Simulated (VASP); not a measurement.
Input of a VASP 6.6.1 run:

Contents of INCAR:

```
SYSTEM = Mo
ALGO = Normal
EDIFF = 1E-7
ENCUT = 520
GGA = PE
ISIF = 2
ISMEAR = -1
LASPH = .TRUE.
LCHARG = .FALSE.
LREAL = .FALSE.
LWAVE = .FALSE.
NBANDS = 13
NELM = 80
PREC = Accurate
SIGMA = 0.03
```

File KPOINTS:

```
k-points
0
G
  12 12 12
  0 0 0
```

POSCAR

```
Mo
1.0
    2.6048782482      0.0390731737      0.0000000000
    0.0390731737      2.6048782482      0.0000000000
    0.0000000000      0.0000000000      2.6048782482
Mo
1
Direct
    0.0000000000      0.0000000000      0.0000000000
```

Potentials or basis: VASP PAW PBE potentials, release 64 (Mo_sv).

Launch:

```bash
$ cat potpaw_PBE.64/Mo_sv/POTCAR > POTCAR
$ mpirun -np 1 vasp_std > vasp.out
```

**Question.** Predict the band gap on the k mesh.

**Answer.** Zero (bands 7 and 8 overlap by 2.16 eV).

**Question.** Predict the pressure.

**Answer.** 0.3 GPa.

Stress tensor (GPa, compression positive):
```
0.28 3.42 0.00
3.42 0.28 0.00
0.00 0.00 0.48
```

Caveat: the cell differs from its parent crystal (xy shear strain of +3 %).

Cost: the PBE single point behind this needed 63 s of wall time on one MPI rank of AMD EPYC 7R13. The host was shared, so the time is rough.
